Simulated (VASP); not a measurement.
Input of a VASP 6.6.1 run:

Contents of INCAR:

```
PREC = Accurate ; ENCUT = 500
EDIFF = 1E-6 ; ISMEAR = -1
SIGMA = 0.05 ; LREAL = False
LASPH = True ; NELM = 120
ALGO = Normal ; ISIF = 2
LWAVE = False ; LCHARG = False
GGA = PE ; NBANDS = 15
GGA_COMPAT = False
```

KPOINTS

```
regular mesh
0
Gamma
  12 12 12
```

POSCAR

```
TiSi
1.0
    0.0000000000      2.9193455293      2.9193455293
    2.9193455293      0.0000000000      2.9193455293
    2.9193455293      2.9193455293      0.0000000000
Ti Si
1 1
Direct
    0.0000000000      0.0000000000      0.0000000000
    0.2500000000      0.2500000000      0.2500000000
```

Potentials or basis: VASP PAW PBE potentials, release 64 (Ti_sv, Si).

Run with:

```sh
$ cat potpaw_PBE.64/Ti_sv/POTCAR potpaw_PBE.64/Si/POTCAR > POTCAR
$ mpirun -np 1 vasp_std > vasp.out
```

What does it give for the band gap on the k mesh?

0.20 eV.

Estimate the pressure.

-1.4 GPa.

A k mesh can miss the band edges.

Run time: the PBE single point behind this (2 atoms in its input) needed 47 s of wall time on one MPI rank of Intel Xeon (Emerald Rapids). The host was shared, so the time is rough.
